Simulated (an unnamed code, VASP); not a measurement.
## Two plane-wave programs on Hg

```
Hg
1.0
     3.27348    0.00000    0.00000
    -1.63674    2.83491    0.00000
     0.00000    0.00000    3.05972
Hg
1
Cartesian
  0.0000 0.0000 0.0000
```

Alike in both runs: task relaxation of cell and atoms; functional PBE; k mesh 21 × 21 × 18; occupations gaussian, width 0.1 eV; no spin polarisation.

|  | VASP | unnamed code |
| --- | --- | --- |
| version | VASP 6.6.1 | unnamed code |
| potentials or method | VASP PAW PBE potentials, release 64 (Hg) | scalar-relativistic, plane waves, PAW |
| plane-wave cutoff (eV) | 600 | 420 |
| valence electrons in the cell | 12 | 20 |

The unnamed code gave:

```
gap on the k mesh at the Fermi level, each at its own relaxed structure (eV)  : none
relaxed volume (Å³/atom)                                                      : 28.37
relaxed length of the cell vector where the two differ most in proportion (Å) : 3.058
```

Q: Which values does VASP return?

A: gap on the k mesh at the Fermi level, each at its own relaxed structure (eV): none; relaxed volume (Å³/atom): 28.72; relaxed length of the cell vector where the two differ most in proportion (Å): 3.073.

A gap of «none» marks a metal or a gap that the smearing closes. VASP's potentials hold 12 valence electrons a cell and the unnamed code's 20, so a difference there can come from the potentials and not from the codes.

Spin-orbit coupling is off throughout.
